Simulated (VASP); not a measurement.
# InP in VASP: further runs, part 2 of 2

VASP 6.6.1.

### Step 4. Single point, PBE (epitaxial 111 strain -2.0%)

Contents of INCAR:

```
SYSTEM = InP
ALGO = Normal ; EDIFF = 1E-6
ENCUT = 520 ; GGA = PE
ISIF = 2 ; ISMEAR = 0
LASPH = .True. ; LCHARG = .True.
LELF = .True. ; LREAL = .False.
LVHAR = .True. ; LWAVE = .False.
NBANDS = 16 ; NELM = 100
PREC = Accurate ; SIGMA = 0.01
```

Contents of KPOINTS:

```
k-points
0
Gamma
  4 4 4
  0 0 0
```

Contents of POSCAR:

```
InP
1.0
    0.0626561245      2.9573680066      2.9573680066
    2.9573680066      0.0626561245      2.9573680066
    2.9573680066      2.9573680066      0.0626561245
In P
1 1
Direct
    0.0018189870      0.0018189870      0.0018189870
    0.2481810130      0.2481810130      0.2481810130
```

Potentials or basis: VASP PAW PBE potentials, release 64 (In_d, P).

Started as:

```bash
cat potpaw_PBE.64/In_d/POTCAR potpaw_PBE.64/P/POTCAR > POTCAR
mpirun -np 1 vasp_std > vasp.out
```

OUTCAR:

```text
SYSTEM = InP
   EDIFF = 1E-6
   ENCUT = 520
   GGA = PE
   ISIF = 2
   ISMEAR = 0
   LASPH = .True.
   LREAL = .False.
   NELM = 100
   PREC = Accurate

 ion  position               nearest neighbor table
   1  0.002  0.002  0.002-   2 2.53   2 2.53   2 2.53   2 2.55
   2  0.248  0.248  0.248-   1 2.53   1 2.53   1 2.53   1 2.55

  LATTYP: Found a trigonal (rhomboedric) cell.
 ALAT       =     4.1828192458
 COS(alpha) =     0.5210695033

  Lattice vectors:

 A1 = (   0.0626561245,   2.9573680066,   2.9573680066)
 A2 = (   2.9573680066,   0.0626561245,   2.9573680066)
 A3 = (   2.9573680066,   2.9573680066,   0.0626561245)

Analysis of symmetry for initial positions (statically):
=====================================================================
 Subroutine PRICEL returns:
 Original cell was already a primitive cell.

 Routine SETGRP: Setting up the symmetry group for a
 trigonal (rhombohedral) supercell.

 Subroutine GETGRP returns: Found  6 space group operations
 (whereof  6 operations were pure point group operations)
 out of a pool of 12 trial point group operations.

The static configuration has the point symmetry C_3v.

Analysis of symmetry for dynamics (positions and initial velocities):
[... 146 lines left out ...]

 E-fermi :   5.4193     XC(G=0):  -9.2861

 val. band max:        5.3642040377   @ k =   0.0000   0.0000   0.0000
 cond. band min:       5.9851876240   @ k =   0.0000   0.0000   0.0000
 fundamental gap:      0.6209835863
 Fermi energy:         5.4193128269

 k-point     1 :       0.0000    0.0000    0.0000
  band No.  band energies     occupation
      1      -8.9569      2.00000
      2      -8.9569      2.00000
      3      -8.9554      2.00000
      4      -8.8045      2.00000
      5      -8.8045      2.00000
      6      -6.2666      2.00000
[... 224 lines left out ...]
      3      -8.9211      2.00000
      4      -8.7927      2.00000
      5      -8.7927      2.00000
      6      -4.6318      2.00000
[... 8 lines left out ...]
     15      15.8711      0.00000
     16      15.8711      0.00000

------------------------ aborting loop because EDIFF is reached ----------------------------------------

  FORCE on cell =-STRESS in cart. coord.  units (eV):
  Direction    XX          YY          ZZ          XY          YZ          ZX
  --------------------------------------------------------------------------------------
  -------------------------------------------------------------------------------------
  Total        1.1976876      1.1976876      1.1976876     -0.2972286     -0.2972286     -0.2972286
  in kB       38.3117247     38.3117247     38.3117247     -9.5077704     -9.5077704     -9.5077704
  external PRESSURE =      38.3117247 kB  Pullay stress =       0.0000000 kB

 VOLUME and BASIS-vectors are now :
 -----------------------------------------------------------------------------
  energy-cutoff  :      520.00
  volume of cell :       50.09
      direct lattice vectors                 reciprocal lattice vectors
     0.062656124  2.957368007  2.957368007    -0.174539337  0.170918187  0.170918187
     2.957368007  0.062656124  2.957368007     0.170918187 -0.174539337  0.170918187
     2.957368007  2.957368007  0.062656124     0.170918187  0.170918187 -0.174539337

 POSITION                                       TOTAL-FORCE (eV/Angst)
 -----------------------------------------------------------------------------------
      0.01087      0.01087      0.01087        -0.000808     -0.000808     -0.000808
      1.48348      1.48348      1.48348         0.000808      0.000808      0.000808
 -----------------------------------------------------------------------------------
    total drift:                                0.000128      0.000128      0.000128

  FREE ENERGIE OF THE ION-ELECTRON SYSTEM (eV)
  ---------------------------------------------------
  free  energy   TOTEN  =        -8.2569483210 eV

  energy  without entropy=       -8.2569483210  energy(sigma->0) =       -8.25694832
```

OSZICAR:

```text
N       E                     dE             d eps       ncg     rms          rms(c)
DAV:   1     0.112356642892E+03    0.11236E+03   -0.85031E+03   416   0.127E+03
DAV:   2    -0.117213974862E+01   -0.11353E+03   -0.10820E+03   448   0.289E+02
DAV:   3    -0.851572697187E+01   -0.73436E+01   -0.73071E+01   544   0.746E+01
DAV:   4    -0.870491971988E+01   -0.18919E+00   -0.18907E+00   536   0.131E+01
DAV:   5    -0.871616915341E+01   -0.11249E-01   -0.11249E-01   616   0.266E+00    0.574E+00
DAV:   6    -0.828858288935E+01    0.42759E+00   -0.64828E-01   680   0.133E+01    0.346E+00
DAV:   7    -0.825485406620E+01    0.33729E-01   -0.17733E-01   616   0.340E+00    0.127E+00
DAV:   8    -0.825589923108E+01   -0.10452E-02   -0.18148E-02   480   0.160E+00    0.349E-01
DAV:   9    -0.825669074665E+01   -0.79152E-03   -0.15063E-03   504   0.410E-01    0.157E-01
DAV:  10    -0.825685887058E+01   -0.16812E-03   -0.27598E-04   616   0.229E-01    0.107E-01
DAV:  11    -0.825694808723E+01   -0.89217E-04   -0.11537E-04   504   0.975E-02    0.361E-02
DAV:  12    -0.825694777374E+01    0.31348E-06   -0.10465E-05   536   0.318E-02    0.130E-02
DAV:  13    -0.825694832097E+01   -0.54723E-06   -0.17250E-06   528   0.652E-03
   1 F= -.82569483E+01 E0= -.82569483E+01  d E =-.113982E-16
```

Run time: 11 s. Hardware: 1 thread of Intel Xeon 8259CL, shared host; peak memory 0.17 GiB.

Results:

| Quantity | Value |
| --- | --- |
| Free energy | -8.2569 eV |
| Pressure | 3.8 GPa |
| Band gap on the k mesh | 0.62 eV, direct |

Stress tensor (GPa, compression positive):
```
 3.83 -0.95 -0.95
-0.95  3.83 -0.95
-0.95 -0.95  3.83
```

Caveat: the k points lie up to 0.47 Å⁻¹ apart; the cell differs from its parent crystal (epitaxial 111 strain -2.0%); spin-orbit coupling is left out, which moves the levels of the heavy elements.

### Step 5. Single point, PBE (epitaxial 111 strain -1.0%)

Contents of INCAR:

```
SYSTEM = InP
PREC = Accurate ; ENCUT = 520
EDIFF = 1E-6 ; ISMEAR = 0
SIGMA = 0.01 ; LREAL = .FALSE.
LASPH = .TRUE. ; NELM = 80
ALGO = Normal ; ISIF = 2
LWAVE = .FALSE. ; LCHARG = .FALSE.
GGA = PE ; NBANDS = 16
```

Contents of KPOINTS:

```
regular mesh
0
G
  4 4 4
  0 0 0
```

Contents of POSCAR:

```
InP
1.0
    0.0304948676      2.9547446261      2.9547446261
    2.9547446261      0.0304948676      2.9547446261
    2.9547446261      2.9547446261      0.0304948676
In P
1 1
Direct
    0.0008707381      0.0008707381      0.0008707381
    0.2491292619      0.2491292619      0.2491292619
```

Potentials or basis: VASP PAW PBE potentials, release 64 (In_d, P).

Started as:

```bash
cat potpaw_PBE.64/In_d/POTCAR potpaw_PBE.64/P/POTCAR > POTCAR
mpirun -np 1 vasp_std > vasp.out
```

OUTCAR:

```text
SYSTEM = InP
   PREC = Accurate
   ENCUT = 520
   EDIFF = 1E-6
   ISMEAR = 0
   LREAL = .FALSE.
   LASPH = .TRUE.
   NELM = 80
   ISIF = 2
   GGA = PE

 ion  position               nearest neighbor table
   1  0.001  0.001  0.001-   2 2.54   2 2.54   2 2.54   2 2.55
   2  0.249  0.249  0.249-   1 2.54   1 2.54   1 2.54   1 2.55

  LATTYP: Found a trigonal (rhomboedric) cell.
 ALAT       =     4.1787511948
 COS(alpha) =     0.5102934669

  Lattice vectors:

[... 421 lines left out ...]

  FORCE on cell =-STRESS in cart. coord.  units (eV):
  Direction    XX          YY          ZZ          XY          YZ          ZX
  --------------------------------------------------------------------------------------
  -------------------------------------------------------------------------------------
  Total        0.8857982      0.8857982      0.8857982     -0.1427860     -0.1427860     -0.1427860
  in kB       27.9403068     27.9403068     27.9403068     -4.5038310     -4.5038310     -4.5038310
  external PRESSURE =      27.9403068 kB  Pullay stress =       0.0000000 kB

 VOLUME and BASIS-vectors are now :
 -----------------------------------------------------------------------------
  energy-cutoff  :      520.00
  volume of cell :       50.79
      direct lattice vectors                 reciprocal lattice vectors
     0.030494868  2.954744626  2.954744626    -0.171861830  0.170106224  0.170106224
     2.954744626  0.030494868  2.954744626     0.170106224 -0.171861830  0.170106224
     2.954744626  2.954744626  0.030494868     0.170106224  0.170106224 -0.171861830

 POSITION                                       TOTAL-FORCE (eV/Angst)
 -----------------------------------------------------------------------------------
      0.00517      0.00517      0.00517        -0.000434     -0.000434     -0.000434
      1.47982      1.47982      1.47982         0.000434      0.000434      0.000434
 -----------------------------------------------------------------------------------
    total drift:                               -0.000155     -0.000155     -0.000155

  FREE ENERGIE OF THE ION-ELECTRON SYSTEM (eV)
  ---------------------------------------------------
  free  energy   TOTEN  =        -8.2789862142 eV

  energy  without entropy=       -8.2789862142  energy(sigma->0) =       -8.27898621
```

OSZICAR:

```text
N       E                     dE             d eps       ncg     rms          rms(c)
DAV:   1     0.111178498652E+03    0.11118E+03   -0.84259E+03   416   0.125E+03
DAV:   2    -0.956655745202E+00   -0.11214E+03   -0.10711E+03   440   0.294E+02
DAV:   3    -0.853107687444E+01   -0.75744E+01   -0.75301E+01   576   0.761E+01
DAV:   4    -0.872355326660E+01   -0.19248E+00   -0.19242E+00   560   0.126E+01
DAV:   5    -0.873053460396E+01   -0.69813E-02   -0.69810E-02   624   0.201E+00    0.560E+00
DAV:   6    -0.830879611668E+01    0.42174E+00   -0.64457E-01   648   0.131E+01    0.338E+00
DAV:   7    -0.827679249881E+01    0.32004E-01   -0.17015E-01   616   0.328E+00    0.126E+00
DAV:   8    -0.827792354230E+01   -0.11310E-02   -0.17334E-02   520   0.155E+00    0.320E-01
DAV:   9    -0.827873420345E+01   -0.81066E-03   -0.14925E-03   496   0.412E-01    0.147E-01
DAV:  10    -0.827889702139E+01   -0.16282E-03   -0.25602E-04   608   0.213E-01    0.967E-02
DAV:  11    -0.827898648469E+01   -0.89463E-04   -0.11849E-04   472   0.964E-02    0.337E-02
DAV:  12    -0.827898621421E+01    0.27048E-06   -0.90756E-06   568   0.285E-02
   1 F= -.82789862E+01 E0= -.82789862E+01  d E =-.380307E-23
```

stdout:

```text
POSCAR found type information on POSCAR InP
 POSCAR found :  2 types and       2 ions
 scaLAPACK will be used
 LDA part: xc-table for (Slater+PW92), standard interpolation
 POSCAR, INCAR and KPOINTS ok, starting setup
 FFT: planning ... GRIDC
 FFT: planning ... GRID_SOFT
 FFT: planning ... GRID
 WAVECAR not read
 entering main loop
```

It took 8.7 s on 1 thread of Intel Xeon 8259CL, shared host; peak memory 0.17 GiB.

Results:

```yaml
Free_energy: -8.2790 eV
Pressure: 2.8 GPa
Band_gap_on_the_k_mesh: 0.61 eV, direct
```

Stress tensor (GPa, compression positive):
```
 2.79 -0.45 -0.45
-0.45  2.79 -0.45
-0.45 -0.45  2.79
```

Caveat: the k points lie up to 0.46 Å⁻¹ apart; the cell differs from its parent crystal (epitaxial 111 strain -1.0%); spin-orbit coupling is left out, which moves the levels of the heavy elements.

### Step 6. Single point, PBE (epitaxial 111 strain +1.0%)

Contents of INCAR:

```
SYSTEM = InP
PREC = Accurate ; ENCUT = 520
EDIFF = 1E-6 ; ISMEAR = 0
SIGMA = 0.01 ; LREAL = .FALSE.
LASPH = .TRUE. ; NELM = 60
ALGO = Normal ; ISIF = 2
LWAVE = .FALSE. ; LCHARG = .TRUE.
GGA = PE ; LELF = .TRUE.
LVHAR = .TRUE. ; NBANDS = 16
```

Contents of KPOINTS:

```
Automatic mesh
0
G
  4 4 4
  0 0 0
```

Contents of POSCAR:

```
InP
1.0
   -0.0306926876      2.9526328236      2.9526328236
    2.9526328236     -0.0306926876      2.9526328236
    2.9526328236      2.9526328236     -0.0306926876
In P
1 1
Direct
   -0.0008353263     -0.0008353263     -0.0008353263
    0.2508353263      0.2508353263      0.2508353263
```

Potentials or basis: VASP PAW PBE potentials, release 64 (In_d, P).

Started as:

```bash
cat potpaw_PBE.64/In_d/POTCAR potpaw_PBE.64/P/POTCAR > POTCAR
mpirun -np 1 vasp_std > vasp.out
```

Run time: 11 s. Hardware: 1 thread of Intel Xeon 8259CL, shared host; peak memory 0.17 GiB.

The run converged. Its results:

```yaml
Free_energy: -8.2961 eV
Pressure: 0.8 GPa
Band_gap_on_the_k_mesh: 0.43 eV, direct
```

Stress tensor (GPa, compression positive):
```
0.82 0.43 0.43
0.43 0.82 0.43
0.43 0.43 0.82
```

Levels at points of the mesh, in eV from the valence-band top:
```csv
k point,band 7,band 8,band 9,band 10,band 11,band 12
"(0.00, 0.00, 0.00)",-0.09,-0.09,0.00,0.43,3.95,3.95
"(0.50, 0.00, 0.00)",-5.63,-0.99,-0.93,1.37,4.72,4.76
"(0.50, 0.50, 0.00)",-5.67,-2.32,-2.21,1.73,2.20,8.88
"(0.50, 0.50, 0.50)",-5.58,-1.04,-1.04,1.20,4.64,4.64
```

Caveat: the k points lie up to 0.46 Å⁻¹ apart; the cell differs from its parent crystal (epitaxial 111 strain +1.0%); spin-orbit coupling is left out, which moves the levels of the heavy elements.

### Step 7. Overview

```tsv
level	spin	cell	k mesh	smearing	gap on the mesh (eV)	pressure (GPa)
r2SCAN	non-collinear, zero start, SOC	a = 4.183 Å, angles 58.6°, 2 atoms	8 × 8 × 8	fermi-dirac 0.02 eV	-	1.8
PBE	off	a = 4.177 Å, angles 60.0°, 2 atoms	4 × 4 × 4	gaussian 0.01 eV	0.57	1.8
PBE	off	a = 4.183 Å, angles 58.6°, 2 atoms	4 × 4 × 4	gaussian 0.01 eV	0.62	3.8
PBE	off	a = 4.179 Å, angles 59.3°, 2 atoms	4 × 4 × 4	gaussian 0.01 eV	0.61	2.8
PBE	off	a = 4.176 Å, angles 60.7°, 2 atoms	4 × 4 × 4	gaussian 0.01 eV	0.43	0.8
```

Alike in all rows: task single point; potentials or basis VASP PAW PBE potentials, release 64 (In_d, P); cutoff (eV) 520.

Caveats: some runs use coarse meshes; spin-orbit coupling is left out, which moves the levels of the heavy elements (some runs); the PAW data sets were made with another functional, which shifts forces and pressure a little (some runs).

Absolute energies hang on the potentials; compare differences alone.
